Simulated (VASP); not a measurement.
# BeZn14O16 (a cell with a defect) in VASP: notebook, part 2 of 2

VASP 6.6.1. The steps go on from the part before.

## (3) Single point, PBE

File INCAR:

```
PREC = Accurate
ENCUT = 520
EDIFF = 1E-6
ISMEAR = -1
SIGMA = 0.01
LREAL = Auto
LASPH = True
NELM = 120
ALGO = Normal
ISIF = 2
LWAVE = False
LCHARG = False
GGA = PE
NBANDS = 154
NELECT = 268.0
GGA_COMPAT = False
```

File KPOINTS:

```
regular mesh
0
Gamma
  1 1 1
```

File POSCAR:

```
BeZn14O16
1.0
    6.5598299800      0.0000000000      0.0000000000
   -3.2799149900      5.6809794100      0.0000000000
    0.0000000000      0.0000000000     10.5880969600
Be Zn O
1 14 16
Direct
    0.6638088376      0.3317719510      0.4637661669
    0.1663841717      0.3208203609      0.0188701818
    0.3307750135      0.1652779339      0.7420846776
    0.1749487432      0.3339665551      0.4947671175
    0.3157452123      0.6577612377      0.2466838379
    0.1663706194      0.8452962742      0.0188639211
    0.3281109027      0.6639545912      0.7556505841
    0.1749660442      0.8407593333      0.4947541936
    0.8198208489      0.1773061336      0.2406616977
    0.6644663030      0.3320983242     -0.0235096696
    0.8376402290      0.1589455624      0.7573789819
    0.8197901152      0.6422446856      0.2406652938
    0.6598875442      0.8298187158      0.0121760234
    0.8376237474      0.6784407779      0.7573787731
    0.6654979421      0.8326184413      0.4919900612
    0.3927913992      0.1962916425      0.4990895637
    0.1528301314      0.3306445360      0.2004698378
    0.3116759161      0.1557066320      0.9342701957
    0.1590678862      0.3340655151      0.6831784787
    0.3317402220      0.6657475195      0.4379534579
    0.1528006305      0.8219209263      0.2004638519
    0.3292351815      0.6644938259      0.9417887418
    0.1590511249      0.8247722688      0.6831690234
    0.8063522347      0.1885419824      0.4408022296
    0.6784787634      0.3391078043      0.1596625509
    0.8405295521      0.1510233000      0.9444305144
    0.6716267001      0.3356831703      0.7640955787
    0.8063775901      0.6175573053      0.4408012889
    0.6588625420      0.8293095084      0.2018850331
    0.8405137132      0.6892402010      0.9444299277
    0.6651432524      0.8324510933      0.6794651595
```

Potentials or basis: VASP PAW PBE potentials, release 64 (Be, Zn, O).

The run is started by

```sh
> cat potpaw_PBE.64/Be/POTCAR potpaw_PBE.64/Zn/POTCAR potpaw_PBE.64/O/POTCAR > POTCAR
> mpirun -np 1 vasp_gam > vasp.out
```

OUTCAR:

```text
PREC = Accurate
   ENCUT = 520
   EDIFF = 1E-6
   ISMEAR = -1
   LREAL = Auto
   LASPH = True
   NELM = 120
   ISIF = 2
   GGA = PE
   NELECT = 268.0

 ion  position               nearest neighbor table
   1  0.664  0.332  0.464-  16 1.58  24 1.64  28 1.64
   2  0.166  0.321  0.019-  17 1.93  18 1.98  26 2.01  22 2.12
   3  0.331  0.165  0.742-  27 1.95  19 2.03  23 2.03  18 2.04
   4  0.175  0.334  0.495-  20 1.98  19 2.00  16 2.04  24 2.19
   5  0.316  0.658  0.247-  21 1.92  17 1.92  29 2.01  20 2.03
   6  0.166  0.845  0.019-  21 1.93  18 1.98  30 2.01  22 2.12
   7  0.328  0.664  0.756-  22 1.97  23 2.03  19 2.03  31 2.08
   8  0.175  0.841  0.495-  20 1.98  23 2.00  16 2.04  28 2.19
   9  0.820  0.177  0.241-  25 1.93  17 1.94  29 2.02  24 2.12
  10  0.664  0.332  0.976-  25 1.94  18 2.05  26 2.06  30 2.06  27 2.25  11 3.04  14 3.04
  11  0.838  0.159  0.757-  27 1.95  26 1.98  19 1.99  31 2.03  10 3.04
  12  0.820  0.642  0.241-  25 1.93  21 1.94  29 2.02  28 2.12
  13  0.660  0.830  0.012-  30 1.97  26 1.97  29 2.01  22 2.02
  14  0.838  0.678  0.757-  27 1.95  30 1.98  23 1.99  31 2.03  10 3.04
  15  0.665  0.833  0.492-  20 1.98  31 1.99  24 2.11  28 2.11
  16  0.393  0.196  0.499-   1 1.58   4 2.04   8 2.04
  17  0.153  0.331  0.200-   5 1.92   2 1.93   9 1.94
  18  0.312  0.156  0.934-   6 1.98   2 1.98   3 2.04  10 2.05
  19  0.159  0.334  0.683-  11 1.99   4 2.00   7 2.03   3 2.03
  20  0.332  0.666  0.438-   8 1.98   4 1.98  15 1.98   5 2.03
  21  0.153  0.822  0.200-   5 1.92   6 1.93  12 1.94
  22  0.329  0.664  0.942-   7 1.97  13 2.02   6 2.12   2 2.12
  23  0.159  0.825  0.683-  14 1.99   8 2.00   7 2.03   3 2.03
  24  0.806  0.189  0.441-   1 1.64  15 2.11   9 2.12   4 2.19
  25  0.678  0.339  0.160-  12 1.93   9 1.93  10 1.94
  26  0.841  0.151  0.944-  13 1.97  11 1.98   2 2.01  10 2.06
  27  0.672  0.336  0.764-  11 1.95  14 1.95   3 1.95  10 2.25
  28  0.806  0.618  0.441-   1 1.64  15 2.11  12 2.12   8 2.19
  29  0.659  0.829  0.202-   5 2.01  13 2.01  12 2.02   9 2.02
  30  0.841  0.689  0.944-  13 1.97  14 1.98   6 2.01  10 2.06
  31  0.665  0.832  0.679-  15 1.99  14 2.03  11 2.03   7 2.08

  LATTYP: Found a hexagonal cell.
 ALAT       =     6.5598299800
 C/A-ratio  =     1.6140810040

  Lattice vectors:
[... 191 lines left out ...]
   LHFCALC =     F    Hartree Fock is set to
   AEXX    =    0.0000 exact exchange contribution
   IVDW    =     0    specifies the selected vdW correction
   LEPSILON=     F    determine dielectric tensor
   LRPA    =     F    only Hartree local field effects (RPA)
 non-spin polarized calculation
  energy-cutoff  :      520.00
  volume of cell :      394.58
 maximum number of plane-waves:      5306
 NGX is ok and might be reduce to    50
   NGX = 25   NGY = 25   NGZ = 39

 number of electron     268.0000018 magnetization

 Free energy of the ion-electron system (eV)
  ---------------------------------------------------
  ext. energy  EPLUGINS =         0.00000000
  ---------------------------------------------------
  free energy    TOTEN  =      -134.04857519 eV

  energy without entropy =     -134.04841914  energy(sigma->0) =     -134.04849716

 E-fermi :   1.4714     XC(G=0): -10.3651

 val. band max:        1.3942732372   @ k =   0.0000   0.0000   0.0000
 cond. band min:       1.5484972391   @ k =   0.0000   0.0000   0.0000
 fundamental gap:      0.1542240019
 Fermi energy:         1.4713882634

 k-point     1 :       0.0000    0.0000    0.0000
  band No.  band energies     occupation
      1     -17.1668      2.00000
      2     -16.8526      2.00000
      3     -16.6469      2.00000
      4     -16.5867      2.00000
      5     -16.5608      2.00000
      6     -16.5568      2.00000
[... 138 lines left out ...]
    145       6.6580      0.00000
    146       6.8598      0.00000
 [bands above 146 left out]

------------------------ aborting loop because EDIFF is reached ----------------------------------------

  FORCE on cell =-STRESS in cart. coord.  units (eV):
  Direction    XX          YY          ZZ          XY          YZ          ZX
  --------------------------------------------------------------------------------------
  -------------------------------------------------------------------------------------
  Total       15.0549910     15.0063935      7.0376219      0.0402094     -0.5456647     -0.9466844
  in kB       61.1304195     60.9330902     28.5760900      0.1632695     -2.2156581     -3.8439885
  external PRESSURE =      50.2131999 kB  Pullay stress =       0.0000000 kB

 VOLUME and BASIS-vectors are now :
 -----------------------------------------------------------------------------
  energy-cutoff  :      520.00
  volume of cell :      394.58
      direct lattice vectors                 reciprocal lattice vectors
     6.559829980  0.000000000  0.000000000     0.152442975  0.088012993  0.000000000
    -3.279914990  5.680979410  0.000000000     0.000000000  0.176025986  0.000000000
     0.000000000  0.000000000 10.588096960     0.000000000  0.000000000  0.094445678

 POSITION                                       TOTAL-FORCE (eV/Angst)
 -----------------------------------------------------------------------------------
      3.26629      1.88479      4.91040        -0.006730     -0.003281      0.002520
      0.03919      1.82257      0.19980         0.002265      0.013997     -0.016479
      1.62773      0.93894      7.85726        -0.019333     -0.011648     -0.021841
      0.05225      1.89726      5.23864        -0.020332     -0.025235     -0.034668
     -0.08617      3.73673      2.61191         0.019077      0.010745      0.016975
     -1.68114      4.80211      0.19973         0.013125     -0.004845     -0.016377
[... 23 lines left out ...]
      3.25298      3.91556      9.99972         0.009746     -0.005422      0.010475
      1.63286      4.72914      7.19424        -0.008593     -0.005342      0.005240
 -----------------------------------------------------------------------------------
    total drift:                               -0.000548      0.001570     -0.004897

  FREE ENERGIE OF THE ION-ELECTRON SYSTEM (eV)
  ---------------------------------------------------
  free  energy   TOTEN  =      -134.0485751877 eV

  energy  without entropy=     -134.0484191369  energy(sigma->0) =     -134.04849716
```

stdout:

```text
POSCAR found type information on POSCAR BeZnO
 POSCAR found :  3 types and      31 ions
 scaLAPACK will be used
 LDA part: xc-table for (Slater+PW92), standard interpolation
 POSCAR, INCAR and KPOINTS ok, starting setup
 FFT: planning ... GRIDC
 FFT: planning ... GRID_SOFT
 FFT: planning ... GRID
 WAVECAR not read
 entering main loop
 the old and the new charge density differ
 old charge density:   266.00000 new  268.00000
    0.406E+01
```

Run time: 2.3 min. Hardware: 1 thread of AMD EPYC 7R43 (Zen 3), shared host; peak memory 0.41 GiB.

What came out:

```yaml
Free_energy: -134.0486 eV
Largest_force: 0.082 eV/Å
```

Forces in eV/Å, atoms in the order of the input:
```
Be  -0.007 -0.003  0.003
Zn   0.002  0.014 -0.016
Zn  -0.019 -0.012 -0.022
Zn  -0.020 -0.025 -0.035
Zn   0.019  0.011  0.017
Zn   0.013 -0.005 -0.016
Zn   0.012  0.007 -0.011
Zn  -0.032 -0.005 -0.034
Zn   0.003 -0.033  0.036
Zn  -0.007 -0.004 -0.029
Zn   0.023 -0.019 -0.024
Zn  -0.027  0.020  0.036
Zn  -0.010 -0.006  0.014
Zn  -0.005  0.030 -0.024
Zn   0.029  0.016 -0.026
O    0.031  0.018  0.006
O    0.055 -0.039  0.044
O    0.007  0.004 -0.021
O   -0.004  0.000  0.003
O   -0.001 -0.002 -0.024
O   -0.006  0.069  0.044
O   -0.018 -0.010  0.018
O   -0.002 -0.003  0.002
O    0.006  0.002  0.008
O   -0.054 -0.030 -0.005
O   -0.001  0.011  0.011
O    0.000  0.000 -0.008
O    0.005  0.003  0.008
O    0.006  0.004  0.029
O    0.010 -0.005  0.010
O   -0.009 -0.005  0.005
```

Levels at points of the mesh, in eV from the Fermi level:
| k point | band 132 | band 133 | band 134 | band 135 | band 136 | band 137 |
| --- | --- | --- | --- | --- | --- | --- |
| (0.00, 0.00, 0.00) | -0.82 | -0.15 | -0.08 | 0.08 | 2.45 | 2.83 |

Caveat: the k points lie up to 1.11 Å⁻¹ apart; the cell carries a net charge on a neutralising background, which shifts energy and pressure; the cell is charged against a uniform background, so pressure and absolute levels hang on convention.

## (4) Single point, PBE

File INCAR:

```
SYSTEM = BeZn14O16
PREC = Accurate ; ENCUT = 520
EDIFF = 1E-6 ; ISMEAR = -1
SIGMA = 0.01 ; LREAL = Auto
LASPH = .TRUE. ; NELM = 120
ALGO = Normal ; ISIF = 2
LWAVE = .FALSE. ; LCHARG = .FALSE.
GGA = PE ; NELECT = 268.0
NBANDS = 154 ; GGA_COMPAT = .FALSE.
```

File KPOINTS:

```
Automatic mesh
0
G
  1 1 1
  0 0 0
```

File POSCAR:

```
BeZn14O16
1.0
    6.5598299800      0.0000000000      0.0000000000
   -3.2799149900      5.6809794100      0.0000000000
    0.0000000000      0.0000000000     10.5880969600
Be Zn O
1 14 16
Direct
    0.2367312658      0.1179935627      0.2652467210
    0.1701699737      0.3254980993      0.0142164357
    0.3362685926      0.1677481876      0.7560293441
    0.1561893271      0.3178388566      0.4890640896
    0.3136356750      0.6564852169      0.2536014744
    0.1701220594      0.8438608300      0.0142018911
    0.3266781545      0.6629617410      0.7497843125
    0.1561209606      0.8375131569      0.4890660729
    0.8148909859      0.1668550318      0.2568984786
    0.6947597128      0.3469875276     -0.0267082934
    0.8426919258      0.1608550100      0.7471971620
    0.8148956049      0.6473697112      0.2568488001
    0.6634453271      0.8313689699      0.0034257336
    0.8426454169      0.6810672458      0.7472036788
    0.6622213228      0.8307072882      0.4926392363
    0.2873243721      0.1432485389      0.4053768129
    0.1869882341      0.3069896710      0.2010746604
    0.3416866683      0.1704429694      0.9469549663
    0.1738339371      0.3302747404      0.6808551175
    0.3194263064      0.6593299728      0.4393051950
    0.1869113734      0.8792526146      0.2010575657
    0.3226698442      0.6609538125      0.9406832066
    0.1737841806      0.8427705250      0.6808573842
    0.8268249739      0.1548141503      0.4361863154
    0.7908698614      0.3950565278      0.1529919877
    0.8550869562      0.1521795693      0.9366907044
    0.6801693089      0.3397005799      0.7649262215
    0.8267842725      0.6711988770      0.4361496705
    0.6405992961      0.8199732236      0.1893327014
    0.8550184541      0.7021220660      0.9367007157
    0.6589927995      0.8291278070      0.6842953958
```

The run is started by

```sh
> cat potpaw_PBE.64/Be/POTCAR potpaw_PBE.64/Zn/POTCAR potpaw_PBE.64/O/POTCAR > POTCAR
> mpirun -np 1 vasp_gam > vasp.out
```

Run time: 2.1 min. Hardware: 1 thread of AMD EPYC 7R43 (Zen 3), shared host; peak memory 0.4 GiB.

The run converged. Its results:

```
Free energy   : -134.7277 eV
Largest force : 0.075 eV/Å
```

Forces on the atoms (eV/Å):
```
Be   0.016  0.010 -0.006
Zn  -0.007  0.015  0.013
Zn  -0.017 -0.010 -0.005
Zn   0.017  0.019  0.021
Zn  -0.024 -0.014 -0.030
Zn   0.009 -0.013  0.013
Zn  -0.006 -0.003  0.011
Zn   0.025  0.005  0.021
Zn   0.007 -0.026 -0.031
Zn  -0.003 -0.001 -0.006
Zn   0.025  0.000 -0.021
Zn  -0.019  0.018 -0.030
Zn  -0.013 -0.008  0.015
Zn   0.013  0.021 -0.020
Zn  -0.026 -0.014  0.019
O    0.033  0.018 -0.052
O    0.007 -0.016  0.028
O    0.001  0.002 -0.009
O    0.000  0.008 -0.022
O    0.015  0.008  0.055
O   -0.007  0.014  0.029
O   -0.018 -0.010 -0.002
O    0.009 -0.002 -0.022
O   -0.051  0.029  0.045
O    0.007  0.004 -0.029
O   -0.015  0.012 -0.009
O    0.008  0.005 -0.005
O    0.000 -0.060  0.046
O    0.012  0.006  0.011
O    0.003 -0.019 -0.010
O   -0.002 -0.001 -0.019
```

Levels at points of the mesh, in eV from the Fermi level:
```
           k point  band 132  band 133  band 134  band 135  band 136  band 137
(0.00, 0.00, 0.00)     -0.87     -0.45     -0.20      0.20      2.55      3.00
```

Caveat: the k points lie up to 1.11 Å⁻¹ apart; the cell carries a net charge on a neutralising background, which shifts energy and pressure; the cell is charged against a uniform background, so pressure and absolute levels hang on convention.
